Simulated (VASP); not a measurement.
# TiSi (Cmmm) in VASP: notebook, part 2 of 2

VASP 6.6.1. Earlier steps stand in the parts before.

## Step 3: Single point, PBEsol (strain -0.080 along x and y, -0.040 along z)

Contents of INCAR:

```
PREC = Accurate
ENCUT = 520
EDIFF = 1E-6
ISMEAR = 0
SIGMA = 0.15
LREAL = False
LASPH = True
NELM = 80
ALGO = Normal
ISIF = 2
LWAVE = False
LCHARG = True
GGA = PS
LELF = True
LVHAR = True
NBANDS = 42
```

Contents of KPOINTS:

```
Automatic mesh
0
Gamma
  12 6 10
```

Contents of POSCAR:

```
TiSi
1.0
    3.3127283557      0.0000000000      0.0000000000
    0.0000000000      6.9722798244      0.0000000000
    0.0000000000      0.0000000000      3.9771822679
Ti Si
4 4
Direct
    0.0000000000      0.5000000000      0.0507500000
    0.5000000000      0.5000000000      0.5507500000
    0.5000000000      0.0000000000      0.5507500000
    0.0000000000      0.0000000000      0.0507500000
    0.0000000000      0.7500000000      0.5507500000
    0.0000000000      0.2500000000      0.5507500000
    0.5000000000      0.2500000000      0.0507500000
    0.5000000000      0.7500000000      0.0507500000
```

Potentials or basis: VASP PAW PBE potentials, release 64 (Ti_sv, Si).

Run with:

```
$ cat potpaw_PBE.64/Ti_sv/POTCAR potpaw_PBE.64/Si/POTCAR > POTCAR
$ mpirun -np 1 vasp_std > vasp.out
```

OUTCAR:

```text
PREC = Accurate
   ENCUT = 520
   EDIFF = 1E-6
   ISMEAR = 0
   LREAL = False
   LASPH = True
   NELM = 80
   ISIF = 2
   GGA = PS

 ion  position               nearest neighbor table
   1  0.000  0.500  0.051-   7 2.40   8 2.40   7 2.40   8 2.40   2 2.59   2 2.59   2 2.59   2 2.59
                             6 2.64   5 2.64   5 2.64   6 2.64
   2  0.500  0.500  0.551-   5 2.40   6 2.40   5 2.40   6 2.40   1 2.59   1 2.59   1 2.59   1 2.59
                             8 2.64   7 2.64   7 2.64   8 2.64
   3  0.500  0.000  0.551-   5 2.40   6 2.40   5 2.40   6 2.40   4 2.59   4 2.59   4 2.59   4 2.59
                             8 2.64   7 2.64   7 2.64   8 2.64
   4  0.000  0.000  0.051-   7 2.40   8 2.40   7 2.40   8 2.40   3 2.59   3 2.59   3 2.59   3 2.59
                             6 2.64   5 2.64   5 2.64   6 2.64
   5  0.000  0.750  0.551-   2 2.40   3 2.40   2 2.40   3 2.40   8 2.59   8 2.59   8 2.59   8 2.59
                             1 2.64   1 2.64   4 2.64   4 2.64
   6  0.000  0.250  0.551-   2 2.40   3 2.40   2 2.40   3 2.40   7 2.59   7 2.59   7 2.59   7 2.59
                             1 2.64   1 2.64   4 2.64   4 2.64
   7  0.500  0.250  0.051-   1 2.40   4 2.40   1 2.40   4 2.40   6 2.59   6 2.59   6 2.59   6 2.59
                             3 2.64   2 2.64   3 2.64   2 2.64
   8  0.500  0.750  0.051-   1 2.40   4 2.40   1 2.40   4 2.40   5 2.59   5 2.59   5 2.59   5 2.59
                             3 2.64   2 2.64   3 2.64   2 2.64

  LATTYP: Found a simple orthorhombic cell.
 ALAT       =     3.3127283557
 B/A-ratio  =     1.2005760331
 C/A-ratio  =     2.1046940998

  Lattice vectors:

 A1 = (  -3.3127283557,   0.0000000000,   0.0000000000)
 A2 = (   0.0000000000,   0.0000000000,   3.9771822679)
 A3 = (   0.0000000000,   6.9722798244,   0.0000000000)

Analysis of symmetry for initial positions (statically):
=====================================================================
 Subroutine PRICEL returns following result:

  LATTYP: Found a base centered orthorhombic cell.
 ALAT       =     3.3127283557
 B/A-ratio  =     1.2005760331
 C/A-ratio  =     1.0523470499

  Lattice vectors:

 A1 = (   1.6563641779,   0.0000000000,   1.9885911340)
 A2 = (   1.6563641779,   0.0000000000,  -1.9885911339)
 A3 = (   0.0000000000,   3.4861399122,   0.0000000000)

   4 primitive cells build up your supercell.

 Routine SETGRP: Setting up the symmetry group for a
 simple orthorhombic supercell.

 Subroutine GETGRP returns: Found  8 space group operations
 (whereof  4 operations were pure point group operations)
 out of a pool of  8 trial point group operations.

The static configuration has the point symmetry C_2v.
 The point group associated with its full space group is D_2h.

Analysis of symmetry for dynamics (positions and initial velocities):
=====================================================================
 Subroutine PRICEL returns following result:

  LATTYP: Found a base centered orthorhombic cell.
 ALAT       =     3.3127283557
 B/A-ratio  =     1.2005760331
 C/A-ratio  =     1.0523470499

  Lattice vectors:

 A1 = (   1.6563641779,   0.0000000000,   1.9885911340)
 A2 = (   1.6563641779,   0.0000000000,  -1.9885911339)
 A3 = (   0.0000000000,   3.4861399122,   0.0000000000)

   4 primitive cells build up your supercell.

 Routine SETGRP: Setting up the symmetry group for a
[... 69 lines left out ...]
  0.416667  0.000000  0.000000      2.000000
[... 16 lines left out ...]
  0.083333  0.500000  0.000000      2.000000
  0.166667  0.500000  0.000000      2.000000
 [... further k-points ...]
   k-points           NKPTS =    168   k-points in BZ     NKDIM =    168   number of bands    NBANDS=     42
   number of dos      NEDOS =    301   number of ions     NIONS =      8
   total plane-waves  NPLWV =  45360
   dimension x,y,z NGX =    28 NGY =   54 NGZ =   30
   dimension x,y,z NGXF=    56 NGYF=  108 NGZF=   60
   ions per type =               4   4
   NGX,Y,Z   is equivalent  to a cutoff of  14.05, 12.88, 12.54 a.u.
   NGXF,Y,Z  is equivalent  to a cutoff of  28.10, 25.75, 25.08 a.u.
 SYSTEM =  unknown system
   PREC   = accura    normal or accurate (medium, high low for compatibility)
   ISTART =      0    job   : 0-new  1-cont  2-samecut
   ICHARG =      2    charge: 1-file 2-atom 10-const
   ISPIN  =      1    spin polarized calculation?
   LNONCOLLINEAR =      F non collinear calculations
   LSORBIT =      F    spin-orbit coupling
   LASPH  =      T    aspherical Exc in radial PAW
   ENCUT  =  520.0 eV  38.22 Ry    6.18 a.u.   6.16 12.96  7.39*2*pi/ulx,y,z
   NELM   =     80;   NELMIN=  2; NELMDL= -5     # of ELM steps
   EDIFF  = 0.1E-05   stopping-criterion for ELM
   LREAL  =      F    real-space projection
   EDIFFG = 0.1E-04   stopping-criterion for IOM
   NSW    =      0    number of steps for IOM
   IBRION =     -1    ionic relax: 0-MD 1-quasi-New 2-CG
   NFREE  =      0    steps in history (QN), initial steepest desc. (CG)
   ISIF   =      2    stress and relaxation
   ISYM   =      2    0-nonsym 1-usesym 2-fastsym
   POTIM  = 0.5000    time-step for ionic-motion
   TEBEG  =    0.0;   TEEND  =   0.0 temperature during run
   PSTRESS=    0.0 pullay stress
   NELECT =      64.0000    total number of electrons
   NUPDOWN=      -1.0000    fix difference up-down
   EMIN   =  10.00;   EMAX   =-10.00  energy-range for DOS
   EFERMI =   0.00;   METHOD = LEGACY
   ISMEAR =     0;   SIGMA  =   0.15  broadening in eV -4-tet -1-fermi 0-gaus
   EFERMI_NEDOS =   21; number of points for ismear=-14 and -15
   IALGO  =     38    algorithm
   IMIX   =      4    mixing-type and parameters
     AMIX     =   0.40;   BMIX     =  1.00
     AMIX_MAG =   1.60;   BMIX_MAG =  1.00
  volume/ion in A,a.u.               =      11.48        77.49
  Fermi-wavevector in a.u.,A,eV,Ry     =   1.451296  2.742552 28.657423  2.106261
  Thomas-Fermi vector in A             =   2.568810
   LORBIT       =      0    0 simple, 1 ext, 2 COOP (PROOUT), +10 PAW based schemes
   GGA     = PS    functional components
   LHFCALC =     F    Hartree Fock is set to
   AEXX    =    0.0000 exact exchange contribution
   IVDW    =     0    specifies the selected vdW correction
   LEPSILON=     F    determine dielectric tensor
   LRPA    =     F    only Hartree local field effects (RPA)
 non-spin polarized calculation
 Gauss-broadening in eV      SIGMA  =   0.15
  energy-cutoff  :      520.00
  volume of cell :       91.86
 maximum number of plane-waves:      2496
 NGX is ok and might be reduce to    28
   NGX = 13   NGY = 25   NGZ = 15

 number of electron      63.9999990 magnetization

 Free energy of the ion-electron system (eV)
  ---------------------------------------------------
  ext. energy  EPLUGINS =         0.00000000
  ---------------------------------------------------
  free energy    TOTEN  =       -58.48038308 eV

  energy without entropy =      -58.43797435  energy(sigma->0) =      -58.45917872

 E-fermi :  13.1294     XC(G=0): -12.9912

 val. band max:       13.1254422428   @ k =   0.3333   0.1667   0.2000
 cond. band min:      13.1331317345   @ k =   0.0000   0.3333   0.2000
 fundamental gap:      0.0076894917
 Fermi energy:        13.1294326725

 k-point     1 :       0.0000    0.0000    0.0000
  band No.  band energies     occupation
      1     -42.7684      2.00000
      2     -42.7604      2.00000
      3     -42.4447      2.00000
      4     -42.4391      2.00000
      5     -19.6107      2.00000
      6     -19.5941      2.00000
[... 1069 lines left out ...]
     41      16.0578      0.00000
     42      16.0578      0.00000

 [... further k-points ...]

------------------------ aborting loop because EDIFF is reached ----------------------------------------

  FORCE on cell =-STRESS in cart. coord.  units (eV):
  Direction    XX          YY          ZZ          XY          YZ          ZX
  --------------------------------------------------------------------------------------
  -------------------------------------------------------------------------------------
  Total       30.6035238     32.7694664     20.2514894      0.0000000      0.0000000      0.0000000
  in kB      533.7598341    571.5363058    353.2087251      0.0000000      0.0000000      0.0000000
  external PRESSURE =     486.1682883 kB  Pullay stress =       0.0000000 kB

 VOLUME and BASIS-vectors are now :
 -----------------------------------------------------------------------------
  energy-cutoff  :      520.00
  volume of cell :       91.86
      direct lattice vectors                 reciprocal lattice vectors
     3.312728356  0.000000000  0.000000000     0.301865983  0.000000000  0.000000000
     0.000000000  6.972279824  0.000000000     0.000000000  0.143425110  0.000000000
     0.000000000  0.000000000  3.977182268     0.000000000  0.000000000  0.251434290

 POSITION                                       TOTAL-FORCE (eV/Angst)
 -----------------------------------------------------------------------------------
      0.00000      3.48614      0.20184         0.000000     -0.000000     -0.000000
      1.65636      3.48614      2.19043         0.000000     -0.000000     -0.000000
      1.65636      0.00000      2.19043        -0.000000      0.000000      0.000000
      0.00000      0.00000      0.20184        -0.000000     -0.000000      0.000000
      0.00000      5.22921      2.19043        -0.000000      0.000000     -0.000000
      0.00000      1.74307      2.19043        -0.000000      0.000000     -0.000000
      1.65636      1.74307      0.20184        -0.000000      0.000000     -0.000000
      1.65636      5.22921      0.20184        -0.000000      0.000000     -0.000000
 -----------------------------------------------------------------------------------
    total drift:                                0.000000     -0.000000     -0.000058

  FREE ENERGIE OF THE ION-ELECTRON SYSTEM (eV)
  ---------------------------------------------------
  free  energy   TOTEN  =       -58.4803830814 eV

  energy  without entropy=      -58.4379743539  energy(sigma->0) =      -58.45917872
```

Wall time 8.8 min (1 thread of Intel Xeon Platinum 8259CL at 2.50GHz (Skylake/Cascade Lake), shared host); peak memory 0.55 GiB.

What came out:

- Free energy: -58.4804 eV
- Pressure: 48.6 GPa
- Band gap on the k mesh: zero (bands 32 and 33 overlap by 1.11 eV)

Caveat: the cell differs from its parent crystal (strain -0.080 along x and y, -0.040 along z); the stress differs along the axes, from 35 to 57 GPa; the PAW data sets were made with another functional, which shifts forces and pressure a little.

The gap in the log of VASP goes by the Fermi energy; the results here count the filled bands.